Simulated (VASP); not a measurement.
# O (Fd-3m) in VASP: further runs

Aim: see how the results for O move with the level of theory and the settings. Levels: PBE, PBEsol. Tasks: single point.

Program: VASP 6.6.1. These are calculated values, not measurements. Logs are shortened: lines on timing, memory, paths and dates and some standing lists are left out, and cuts for length are marked.

## 1. The cell of the first run

Symmetry: Fd-3m, No. 227, cubic system. The conventional cell has a = 4.627 Å, b = 4.627 Å, c = 4.627 Å, α = 90.00°, β = 90.00°, γ = 90.00°. O (site symmetry -43m) has 4 O at 2.00 Å within 2.7 Å.

## 2. Single point, PBE

Contents of INCAR:

```
SYSTEM = O
PREC = Accurate
ENCUT = 600
EDIFF = 1E-6
ISMEAR = 0
SIGMA = 0.1
LREAL = .False.
LASPH = .True.
NELM = 120
ALGO = Normal
ISIF = 2
LWAVE = .False.
LCHARG = .False.
GGA = PE
NBANDS = 13
GGA_COMPAT = .False.
```

Contents of KPOINTS:

```
regular mesh
0
Gamma
  10 10 10
  0 0 0
```

Contents of POSCAR:

```
O
1.0
    0.0000000000      2.3132694782      2.3132694782
    2.3132694782      0.0000000000      2.3132694782
    2.3132694782      2.3132694782      0.0000000000
O
2
Direct
    0.2500000000      0.2500000000      0.2500000000
    0.0000000000      0.0000000000      0.0000000000
```

Potentials or basis: VASP PAW PBE potentials, release 64 (O).

Launch:

```console
$ cat potpaw_PBE.64/O/POTCAR > POTCAR
$ mpirun -np 1 vasp_std > vasp.out
```

OUTCAR:

```text
SYSTEM = O
   PREC = Accurate
   ENCUT = 600
   EDIFF = 1E-6
   ISMEAR = 0
   LREAL = .False.
   LASPH = .True.
   NELM = 120
   ISIF = 2
   GGA = PE

 ion  position               nearest neighbor table
   1  0.250  0.250  0.250-
   2  0.000  0.000  0.000-

  LATTYP: Found a face centered cubic cell.
 ALAT       =     4.6265389564

  Lattice vectors:

 A1 = (   0.0000000000,   2.3132694782,   2.3132694782)
 A2 = (   2.3132694782,   0.0000000000,   2.3132694782)
 A3 = (   2.3132694782,   2.3132694782,   0.0000000000)

Analysis of symmetry for initial positions (statically):
=====================================================================
 Subroutine PRICEL returns:
 Original cell was already a primitive cell.

 Routine SETGRP: Setting up the symmetry group for a
 face centered cubic supercell.

 Subroutine GETGRP returns: Found 48 space group operations
 (whereof 24 operations were pure point group operations)
 out of a pool of 48 trial point group operations.

The static configuration has the point symmetry T_d .
 The point group associated with its full space group is O_h .

Analysis of symmetry for dynamics (positions and initial velocities):
=====================================================================
 Subroutine PRICEL returns:
 Original cell was already a primitive cell.

 Routine SETGRP: Setting up the symmetry group for a
 face centered cubic supercell.

 Subroutine GETGRP returns: Found 48 space group operations
 (whereof 24 operations were pure point group operations)
 out of a pool of 48 trial point group operations.

The dynamic configuration has the point symmetry T_d .
 The point group associated with its full space group is O_h .

 Subroutine INISYM returns: Found 48 space group operations
 (whereof 24 operations are pure point group operations),
 and found     1 'primitive' translations

----------------------------------------------------------------------------------------

                                     Primitive cell

  volume of cell :      24.7576

  direct lattice vectors                    reciprocal lattice vectors
     0.000000000  2.313269478  2.313269478    -0.216144295  0.216144295  0.216144295
     2.313269478  0.000000000  2.313269478     0.216144295 -0.216144295  0.216144295
     2.313269478  2.313269478  0.000000000     0.216144295  0.216144295 -0.216144295

  length of vectors
[... 91 lines left out ...]
   TEBEG  =    0.0;   TEEND  =   0.0 temperature during run
   PSTRESS=    0.0 pullay stress
   NELECT =      12.0000    total number of electrons
   NUPDOWN=      -1.0000    fix difference up-down
   EMIN   =  10.00;   EMAX   =-10.00  energy-range for DOS
   EFERMI =   0.00;   METHOD = LEGACY
   ISMEAR =     0;   SIGMA  =   0.10  broadening in eV -4-tet -1-fermi 0-gaus
   EFERMI_NEDOS =   21; number of points for ismear=-14 and -15
   IALGO  =     38    algorithm
   IMIX   =      4    mixing-type and parameters
     AMIX     =   0.40;   BMIX     =  1.00
     AMIX_MAG =   1.60;   BMIX_MAG =  1.00
  volume/ion in A,a.u.               =      12.38        83.54
  Fermi-wavevector in a.u.,A,eV,Ry     =   1.285974  2.430139 22.500368  1.653730
  Thomas-Fermi vector in A             =   2.418077
   LORBIT       =      0    0 simple, 1 ext, 2 COOP (PROOUT), +10 PAW based schemes
   GGA     = PE    functional components
   LHFCALC =     F    Hartree Fock is set to
   AEXX    =    0.0000 exact exchange contribution
   IVDW    =     0    specifies the selected vdW correction
   LEPSILON=     F    determine dielectric tensor
   LRPA    =     F    only Hartree local field effects (RPA)
 non-spin polarized calculation
 Gauss-broadening in eV      SIGMA  =   0.10
  energy-cutoff  :      600.00
  volume of cell :       24.76
 maximum number of plane-waves:       869
 NGX is ok and might be reduce to    28

 number of electron      12.0000003 magnetization

 Free energy of the ion-electron system (eV)
  ---------------------------------------------------
  ext. energy  EPLUGINS =         0.00000000
  ---------------------------------------------------
  free energy    TOTEN  =        -6.04482062 eV

  energy without entropy =       -6.03817395  energy(sigma->0) =       -6.04149729

 E-fermi :  -1.1166     XC(G=0):  -9.2146

 val. band max:       -1.1713510263   @ k =  -0.2000   0.1000   0.0000
 cond. band min:      -1.1063173955   @ k =  -0.1000   0.1000   0.0000
 fundamental gap:      0.0650336307
 Fermi energy:        -1.1166076084

 k-point     1 :       0.0000    0.0000    0.0000
  band No.  band energies     occupation
      1     -21.1668      2.00000
      2     -15.1585      2.00000
      3      -4.2296      2.00000
      4      -4.2296      2.00000
      5      -4.2296      2.00000
      6      -1.5673      2.00000
      7      -1.5673      2.00000
      8      -1.5673      2.00000
      9       8.4318      0.00000
     10      21.6884      0.00000
     11      21.6884      0.00000
     12      21.6885      0.00000
     13      22.2271      0.00000
[... 354 lines left out ...]
  band No.  band energies     occupation
      1     -19.7132      2.00000
      2     -17.1469      2.00000
      3      -5.7379      2.00000
      4      -5.5741      2.00000
      5      -3.3332      2.00000
      6      -2.4580      2.00000
      7      -0.0685      0.00000
      8      -0.0301      0.00000
      9      11.3451      0.00000
     10      13.3888      0.00000
     11      20.6321      0.00000
     12      20.8297      0.00000
     13      23.5425      0.00000

 [... further k-points ...]

------------------------ aborting loop because EDIFF is reached ----------------------------------------

  FORCE on cell =-STRESS in cart. coord.  units (eV):
  Direction    XX          YY          ZZ          XY          YZ          ZX
  --------------------------------------------------------------------------------------
  -------------------------------------------------------------------------------------
  Total       -1.9838670     -1.9838670     -1.9838670      0.0000000     -0.0000000      0.0000000
  in kB     -128.3850525   -128.3850525   -128.3850525      0.0000000     -0.0000000      0.0000000
  external PRESSURE =    -128.3850525 kB  Pullay stress =       0.0000000 kB

 VOLUME and BASIS-vectors are now :
 -----------------------------------------------------------------------------
  energy-cutoff  :      600.00
  volume of cell :       24.76
      direct lattice vectors                 reciprocal lattice vectors
     0.000000000  2.313269478  2.313269478    -0.216144295  0.216144295  0.216144295
     2.313269478  0.000000000  2.313269478     0.216144295 -0.216144295  0.216144295
     2.313269478  2.313269478  0.000000000     0.216144295  0.216144295 -0.216144295

 POSITION                                       TOTAL-FORCE (eV/Angst)
 -----------------------------------------------------------------------------------
      1.15663      1.15663      1.15663        -0.000000     -0.000000     -0.000000
      0.00000      0.00000      0.00000         0.000000      0.000000      0.000000
 -----------------------------------------------------------------------------------
    total drift:                                0.000000      0.000000      0.000000

  FREE ENERGIE OF THE ION-ELECTRON SYSTEM (eV)
  ---------------------------------------------------
  free  energy   TOTEN  =        -6.0448206237 eV

  energy  without entropy=       -6.0381739490  energy(sigma->0) =       -6.04149729
```

OSZICAR:

```text
N       E                     dE             d eps       ncg     rms          rms(c)
DAV:   1     0.412855514242E+02    0.41286E+02   -0.70115E+03  1222   0.967E+02
DAV:   2    -0.467067847377E+01   -0.45956E+02   -0.43744E+02  1566   0.191E+02
DAV:   3    -0.604148167279E+01   -0.13708E+01   -0.13595E+01  1467   0.298E+01
DAV:   4    -0.604541656084E+01   -0.39349E-02   -0.39347E-02  1507   0.198E+00
DAV:   5    -0.604543200158E+01   -0.15441E-04   -0.15441E-04  1527   0.114E-01    0.741E-01
DAV:   6    -0.604327351893E+01    0.21585E-02   -0.74661E-03  1502   0.811E-01    0.379E-01
DAV:   7    -0.604449071983E+01   -0.12172E-02   -0.22019E-03  1527   0.474E-01    0.136E-01
DAV:   8    -0.604481189201E+01   -0.32117E-03   -0.21400E-04  1432   0.138E-01    0.940E-03
DAV:   9    -0.604481988500E+01   -0.79930E-05   -0.67515E-06  1547   0.209E-02    0.447E-03
DAV:  10    -0.604482062373E+01   -0.73873E-06   -0.15473E-06  1423   0.112E-02
   1 F= -.60448206E+01 E0= -.60414973E+01  d E =-.664667E-02
```

Run time: 16 s. Hardware: 1 thread of Intel Xeon Platinum 8259CL at 2.50GHz (Skylake/Cascade Lake), shared host; peak memory 0.15 GiB.

What came out:

- Free energy: -6.0448 eV
- Pressure: -12.8 GPa
- Band gap on the k mesh: zero (bands 6 and 7 overlap by 0.85 eV)

Caveat: the cell stands under tension.

## 3. Single point, PBE, collinear spin, zero start

This run uses another cell than the first one, of 10.23 Å³/atom.

Contents of INCAR:

```
SYSTEM = O
PREC = Accurate
ENCUT = 600
EDIFF = 1E-6
ISMEAR = -1
SIGMA = 0.2585199978643553
LREAL = .FALSE.
LASPH = .TRUE.
NELM = 200
ALGO = Normal
ISIF = 2
LWAVE = .FALSE.
LCHARG = .FALSE.
ISPIN = 2
MAGMOM = 0 0
LORBIT = 11
NUPDOWN = 0.0
GGA = PE
ISYM = 0
NBANDS = 17
GGA_COMPAT = .FALSE.
```

Contents of KPOINTS:

```
Automatic mesh
0
G
  9 4 2
  0 0 0
```

Contents of POSCAR:

```
O
1.0
    0.0000000000      2.1708564400      2.1708564400
    2.1708564400      0.0000000000      2.1708564400
    2.1708564400      2.1708564400      0.0000000000
O
2
Direct
    0.2500000000      0.2500000000      0.2500000000
    0.0000000000      0.0000000000      0.0000000000
```

Potentials or basis: VASP PAW PBE potentials, release 64 (O).

Launch:

```console
$ cat potpaw_PBE.64/O/POTCAR > POTCAR
$ mpirun -np 1 vasp_std > vasp.out
```

Run time: 31 s. Hardware: 1 thread of Intel Xeon Platinum 8259CL at 2.50GHz (Skylake/Cascade Lake), shared host; peak memory 0.17 GiB.

The run converged. Its results:

* Free energy: -6.4098 eV
* Pressure: 4.5 GPa
* Net moment: 0.00 μB per cell
* Valence electrons inside the program's atomic spheres: O 4.61

Stress tensor (GPa, compression positive):
```
 5.13 -4.87  0.26
-4.87  5.14 -0.25
 0.26 -0.25  3.16
```

Caveat: the k points lie up to 1.03 Å⁻¹ apart, too coarse for converged energies, forces and pressures; so wide a smearing shifts energies and pressures; the total moment is fixed, so each spin has its own Fermi level.

## 4. Single point, PBEsol

This run uses another cell than the first one, of 11.56 Å³/atom.

Contents of INCAR:

```
SYSTEM = O
PREC = Accurate
ENCUT = 600
EDIFF = 1E-6
ISMEAR = 1
SIGMA = 0.53
LREAL = .False.
LASPH = .True.
NELM = 120
ALGO = Normal
ISIF = 2
LWAVE = .False.
LCHARG = .True.
GGA = PS
LELF = .True.
LVHAR = .True.
ISYM = 0
NBANDS = 13
GGA_COMPAT = .False.
```

Contents of KPOINTS:

```
regular mesh
0
Gamma
  1 6 1
  0 0 0
```

Contents of POSCAR:

```
O
1.0
    0.0000000000      2.2611216001      2.2611216001
    2.2611216001      0.0000000000      2.2611216001
    2.2611216001      2.2611216001      0.0000000000
O
2
Direct
    0.2500000000      0.2500000000      0.2500000000
    0.0000000000      0.0000000000      0.0000000000
```

Launch:

```console
$ cat potpaw_PBE.64/O/POTCAR > POTCAR
$ mpirun -np 1 vasp_std > vasp.out
```

It took 2.8 s on 1 thread of Intel Xeon Platinum 8488C (Sapphire Rapids), shared host; peak memory 0.14 GiB.

The run converged, but its numbers aren't listed here, since they failed a check.

Caveat: the k points lie up to 2.27 Å⁻¹ apart, too coarse for converged energies and pressures of a metal; the PAW data sets were made with another functional, which shifts forces and pressure a little.

## 5. Single point, PBEsol

This run uses another cell than the first one, of 11.36 Å³/atom.

Contents of INCAR:

```
SYSTEM = O
ALGO = Normal
EDIFF = 1E-6
ENCUT = 600
GGA = PS
GGA_COMPAT = .FALSE.
ISIF = 2
ISMEAR = 0
LASPH = .TRUE.
LCHARG = .FALSE.
LREAL = .FALSE.
LWAVE = .FALSE.
NBANDS = 13
NELECT = 11.9
NELM = 120
PREC = Accurate
SIGMA = 0.1
```

Contents of KPOINTS:

```
k-points
0
G
  4 4 4
  0 0 0
```

Contents of POSCAR:

```
O
1.0
    0.0000000000      2.2477021648      2.2477021648
    2.2477021648      0.0000000000      2.2477021648
    2.2477021648      2.2477021648      0.0000000000
O
2
Direct
    0.2500000000      0.2500000000      0.2500000000
    0.0000000000      0.0000000000      0.0000000000
```

Launch:

```console
$ cat potpaw_PBE.64/O/POTCAR > POTCAR
$ mpirun -np 1 vasp_std > vasp.out
```

It took 2.5 s on 1 thread of Intel Xeon Platinum 8488C (Sapphire Rapids), shared host; peak memory 0.14 GiB.

Results (log left out):

- Free energy: -6.5934 eV

Levels at points of the mesh, in eV from the Fermi level:
| k point | band 4 | band 5 | band 6 | band 7 | band 8 | band 9 |
| --- | --- | --- | --- | --- | --- | --- |
| (0.00, 0.00, 0.00) | -3.48 | -3.48 | -0.54 | -0.54 | -0.54 | 9.74 |
| (0.50, 0.00, 0.00) | -4.32 | -4.32 | 0.43 | 0.43 | 1.00 | 13.20 |
| (0.50, 0.50, 0.00) | -5.31 | -2.01 | -2.01 | 1.57 | 1.57 | 13.35 |

Caveat: the k points lie up to 0.61 Å⁻¹ apart; the cell carries a net charge on a neutralising background, which shifts energy and pressure; the cell is charged against a uniform background, so pressure and absolute levels hang on convention; the PAW data sets were made with another functional, which shifts forces and pressure a little.

## 6. Single point, PBE

This run uses another cell than the first one, of 10.23 Å³/atom.

Contents of INCAR:

```
PREC = Accurate
ENCUT = 600
EDIFF = 1E-6
ISMEAR = 0
SIGMA = 0.1
LREAL = False
LASPH = True
NELM = 120
ALGO = Normal
ISIF = 2
LWAVE = False
LCHARG = True
GGA = PE
LELF = True
LVHAR = True
NBANDS = 13
GGA_COMPAT = False
```

Contents of KPOINTS:

```
Automatic mesh
0
Gamma
  6 6 6
```

Contents of POSCAR:

```
O
1.0
    0.0000000000      2.1708564400      2.1708564400
    2.1708564400      0.0000000000      2.1708564400
    2.1708564400      2.1708564400      0.0000000000
O
2
Direct
    0.2500000000      0.2500000000      0.2500000000
    0.0000000000      0.0000000000      0.0000000000
```

Potentials or basis: VASP PAW PBE potentials, release 64 (O).

Launch:

```console
$ cat potpaw_PBE.64/O/POTCAR > POTCAR
$ mpirun -np 1 vasp_std > vasp.out
```

It took 4.5 s on 1 thread of Intel Xeon Platinum 8488C (Sapphire Rapids), shared host; peak memory 0.14 GiB.

It converged, with:

```
Free energy            : -6.1753 eV
Pressure               : 5.1 GPa
Band gap on the k mesh : zero (bands 6 and 7 overlap by 1.13 eV)
```

Levels at points of the mesh, in eV from the Fermi level:
```tsv
k point	band 3	band 4	band 5	band 6	band 7	band 8	band 9	band 10
(0.00, 0.00, 0.00)	-3.95	-3.95	-3.95	-0.69	-0.69	-0.69	9.99	23.95
(0.50, 0.00, 0.00)	-5.21	-4.92	-4.92	0.44	0.44	1.23	13.53	16.23
(0.50, 0.50, 0.00)	-6.05	-6.05	-2.24	-2.24	1.80	1.80	13.52	13.52
```

Caveat: the k points lie up to 0.42 Å⁻¹ apart, too coarse for converged energies and pressures of a metal.

## 7. Overview

```csv
spin,fixed moment (μB),cell,k mesh,smearing,gap on the mesh (eV),pressure (GPa)
off,-,"a = 3.271 Å, angles 60.0°, 2 atoms",10 × 10 × 10,gaussian 0.1 eV,none,-12.8
"collinear, zero start",0.0,"a = 3.070 Å, angles 60.0°, 2 atoms",9 × 4 × 2,fermi-dirac 0.25852 eV,-,4.5
off,-,"a = 3.070 Å, angles 60.0°, 2 atoms",6 × 6 × 6,gaussian 0.1 eV,none,5.1
```

Alike in all rows: task single point; level PBE; potentials or basis VASP PAW PBE potentials, release 64 (O); cutoff (eV) 600.

Caveats: some runs use coarse meshes; the cell stands under tension (at least some runs); so wide a smearing shifts energies and pressures (at least some runs); the total moment is fixed, so each spin has its own Fermi level (at least some runs).

Total energies depend on the potentials used, so only differences within one code and one set of settings carry meaning.

The gap in the log of VASP goes by the Fermi energy; the results here count the filled bands.